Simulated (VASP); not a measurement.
# Cs (Pm-3m) in VASP: single point with PBEsol

Aim: the single point of Cs with PBEsol.

Program: VASP 6.6.1. These are calculated values, not measurements. Logs are shortened: lines on timing, memory, paths and dates and some standing lists are left out, and cuts for length are marked.

## (1) The cell of the first run

The structure is cubic, space group Pm-3m (No. 221). Conventional cell: a = 4.621 Å, b = 4.621 Å, c = 4.621 Å, α = 90.00°, β = 90.00°, γ = 90.00°.

This isn't the form of Cs at room conditions, which is bcc.

## (2) Single point, PBEsol

INCAR reads:

```
SYSTEM = Cs
PREC = Accurate ; ENCUT = 500
EDIFF = 1E-6 ; ISMEAR = 1
SIGMA = 0.1 ; LREAL = .False.
LASPH = .True. ; NELM = 120
ALGO = Normal ; ISIF = 2
LWAVE = .False. ; LCHARG = .False.
GGA = PS ; NBANDS = 10
GGA_COMPAT = .False.
```

KPOINTS reads:

```
Automatic mesh
0
Gamma
  4 4 4
  0 0 0
```

POSCAR reads:

```
Cs
1.0
    4.6211900000      0.0000000000      0.0000000000
    0.0000000000      4.6211900000      0.0000000000
    0.0000000000      0.0000000000      4.6211900000
Cs
1
Direct
    0.0000000000      0.0000000000      0.0000000000
```

Potentials or basis: VASP PAW PBE potentials, release 64 (Cs_sv).

The run is started by

```sh
$ cat potpaw_PBE.64/Cs_sv/POTCAR > POTCAR
$ mpirun -np 1 vasp_std > vasp.out
```

OUTCAR:

```text
SYSTEM = Cs
   PREC = Accurate
   ENCUT = 500
   EDIFF = 1E-6
   ISMEAR = 1
   LREAL = .False.
   LASPH = .True.
   NELM = 120
   ISIF = 2
   GGA = PS

 ion  position               nearest neighbor table
   1  0.000  0.000  0.000-

  LATTYP: Found a simple cubic cell.
 ALAT       =     4.6211900000

  Lattice vectors:

 A1 = (   4.6211900000,   0.0000000000,   0.0000000000)
 A2 = (   0.0000000000,   4.6211900000,   0.0000000000)
 A3 = (   0.0000000000,   0.0000000000,   4.6211900000)

Analysis of symmetry for initial positions (statically):
=====================================================================
 Subroutine PRICEL returns:
 Original cell was already a primitive cell.

 Routine SETGRP: Setting up the symmetry group for a
 simple cubic supercell.

 Subroutine GETGRP returns: Found 48 space group operations
 (whereof 48 operations were pure point group operations)
 out of a pool of 48 trial point group operations.

The static configuration has the point symmetry O_h .

Analysis of symmetry for dynamics (positions and initial velocities):
=====================================================================
 Subroutine PRICEL returns:
 Original cell was already a primitive cell.

 Routine SETGRP: Setting up the symmetry group for a
 simple cubic supercell.

 Subroutine GETGRP returns: Found 48 space group operations
 (whereof 48 operations were pure point group operations)
 out of a pool of 48 trial point group operations.

The dynamic configuration has the point symmetry O_h .

 Subroutine INISYM returns: Found 48 space group operations
 (whereof 48 operations are pure point group operations),
 and found     1 'primitive' translations

----------------------------------------------------------------------------------------

                                     Primitive cell

  volume of cell :      98.6873

  direct lattice vectors                    reciprocal lattice vectors
     4.621190000  0.000000000  0.000000000     0.216394478  0.000000000  0.000000000
     0.000000000  4.621190000  0.000000000     0.000000000  0.216394478  0.000000000
     0.000000000  0.000000000  4.621190000     0.000000000  0.000000000  0.216394478

  length of vectors
     4.621190000  4.621190000  4.621190000     0.216394478  0.216394478  0.216394478

  position of ions in fractional coordinates (direct lattice)
[... 65 lines left out ...]
   NSW    =      0    number of steps for IOM
   IBRION =     -1    ionic relax: 0-MD 1-quasi-New 2-CG
   NFREE  =      0    steps in history (QN), initial steepest desc. (CG)
   ISIF   =      2    stress and relaxation
   ISYM   =      2    0-nonsym 1-usesym 2-fastsym
   POTIM  = 0.5000    time-step for ionic-motion
   TEBEG  =    0.0;   TEEND  =   0.0 temperature during run
   PSTRESS=    0.0 pullay stress
   NELECT =       9.0000    total number of electrons
   NUPDOWN=      -1.0000    fix difference up-down
   EMIN   =  10.00;   EMAX   =-10.00  energy-range for DOS
   EFERMI =   0.00;   METHOD = LEGACY
   ISMEAR =     1;   SIGMA  =   0.10  broadening in eV -4-tet -1-fermi 0-gaus
   EFERMI_NEDOS =   21; number of points for ismear=-14 and -15
   IALGO  =     38    algorithm
   IMIX   =      4    mixing-type and parameters
     AMIX     =   0.40;   BMIX     =  1.00
     AMIX_MAG =   1.60;   BMIX_MAG =  1.00
  volume/ion in A,a.u.               =      98.69       665.98
  Fermi-wavevector in a.u.,A,eV,Ry     =   0.736889  1.392518  7.388029  0.543005
  Thomas-Fermi vector in A             =   1.830437
   LORBIT       =      0    0 simple, 1 ext, 2 COOP (PROOUT), +10 PAW based schemes
   GGA     = PS    functional components
   LHFCALC =     F    Hartree Fock is set to
   AEXX    =    0.0000 exact exchange contribution
   IVDW    =     0    specifies the selected vdW correction
   LEPSILON=     F    determine dielectric tensor
   LRPA    =     F    only Hartree local field effects (RPA)
 non-spin polarized calculation
 Methfessel and Paxton  Order N= 1 SIGMA  =   0.10
  energy-cutoff  :      500.00
  volume of cell :       98.69
 maximum number of plane-waves:      2522
 NGX is ok and might be reduce to    36
   NGX = 17   NGY = 17   NGZ = 17

 number of electron       9.0000002 magnetization

 Free energy of the ion-electron system (eV)
  ---------------------------------------------------
  ext. energy  EPLUGINS =         0.00000000
  ---------------------------------------------------
  free energy    TOTEN  =        -0.84614283 eV

  energy without entropy =       -0.84511729  energy(sigma->0) =       -0.84580098

 E-fermi :   0.8947     XC(G=0):  -5.8857

 val. band max:        0.8740044054   @ k =   0.5000   0.5000   0.0000
 cond. band min:       1.1437138120   @ k =   0.5000   0.2500   0.0000
 fundamental gap:      0.2697094066
 Fermi energy:         0.8947412320

 k-point     1 :       0.0000    0.0000    0.0000
  band No.  band energies     occupation
      1     -23.1689      2.00000
      2      -9.8086      2.00000
      3      -9.8086      2.00000
      4      -9.8086      2.00000
      5      -1.0300      2.00000
      6       2.0513     -0.00000
      7       2.0513     -0.00000
      8       5.6957      0.00000
      9       5.6957      0.00000
     10       5.6957      0.00000
[... 105 lines left out ...]
 k-point    10 :       0.5000    0.5000    0.5000
  band No.  band energies     occupation
      1     -23.1142      2.00000
      2     -10.0572      2.00000
      3     -10.0572      2.00000
      4     -10.0572      2.00000
      5       1.7412     -0.00000
      6       1.7412     -0.00000
      7       1.7412     -0.00000
      8       3.9477      0.00000
      9       5.6422      0.00000
     10       5.6422      0.00000

------------------------ aborting loop because EDIFF is reached ----------------------------------------

  FORCE on cell =-STRESS in cart. coord.  units (eV):
  Direction    XX          YY          ZZ          XY          YZ          ZX
  --------------------------------------------------------------------------------------
  -------------------------------------------------------------------------------------
  Total        0.1661466      0.1661466      0.1661466      0.0000000     -0.0000000      0.0000000
  in kB        2.6973699      2.6973699      2.6973699      0.0000000     -0.0000000      0.0000000
  external PRESSURE =       2.6973699 kB  Pullay stress =       0.0000000 kB

 VOLUME and BASIS-vectors are now :
 -----------------------------------------------------------------------------
  energy-cutoff  :      500.00
  volume of cell :       98.69
      direct lattice vectors                 reciprocal lattice vectors
     4.621190000  0.000000000  0.000000000     0.216394478  0.000000000  0.000000000
     0.000000000  4.621190000  0.000000000     0.000000000  0.216394478  0.000000000
     0.000000000  0.000000000  4.621190000     0.000000000  0.000000000  0.216394478

 POSITION                                       TOTAL-FORCE (eV/Angst)
 -----------------------------------------------------------------------------------
      0.00000      0.00000      0.00000         0.000000      0.000000      0.000000
 -----------------------------------------------------------------------------------
    total drift:                               -0.000000     -0.000000     -0.000000

  FREE ENERGIE OF THE ION-ELECTRON SYSTEM (eV)
  ---------------------------------------------------
  free  energy   TOTEN  =        -0.8461428276 eV

  energy  without entropy=       -0.8451172869  energy(sigma->0) =       -0.84580098
```

OSZICAR:

```text
N       E                     dE             d eps       ncg     rms          rms(c)
DAV:   1     0.536779200229E+02    0.53678E+02   -0.30901E+03   200   0.627E+02
DAV:   2     0.417127608612E+01   -0.49507E+02   -0.47880E+02   270   0.108E+02
DAV:   3    -0.790713240027E+00   -0.49620E+01   -0.49565E+01   240   0.417E+01
DAV:   4    -0.850311687544E+00   -0.59598E-01   -0.59590E-01   238   0.530E+00
DAV:   5    -0.850677649920E+00   -0.36596E-03   -0.36593E-03   260   0.427E-01    0.199E-01
DAV:   6    -0.847706798211E+00    0.29709E-02   -0.31509E-03   244   0.256E-01    0.131E-01
DAV:   7    -0.846119547715E+00    0.15873E-02   -0.66032E-03   212   0.376E-01    0.564E-02
DAV:   8    -0.846140837180E+00   -0.21289E-04   -0.15891E-04   240   0.906E-02    0.778E-03
DAV:   9    -0.846143811809E+00   -0.29746E-05   -0.81247E-06   238   0.156E-02    0.545E-03
DAV:  10    -0.846142827640E+00    0.98417E-06   -0.15440E-06   242   0.659E-03
   1 F= -.84614283E+00 E0= -.84580098E+00  d E =-.102554E-02
```

Run time: 12 s. Hardware: 1 thread of AMD EPYC 7R43 (Zen 3), shared host; peak memory 0.16 GiB.

What came out:

| Item | Value |
| --- | --- |
| Free energy | -0.8461 eV |
| Pressure | 0.3 GPa |
| Band gap on the k mesh | zero (an odd number of electrons rules out a gap without spin polarisation) |

Caveat: the PAW data sets were made with another functional, which shifts forces and pressure a little; spin-orbit coupling is left out, which moves the levels of the heavy elements.

The gap in the log of VASP goes by the Fermi energy; the results here count the filled bands.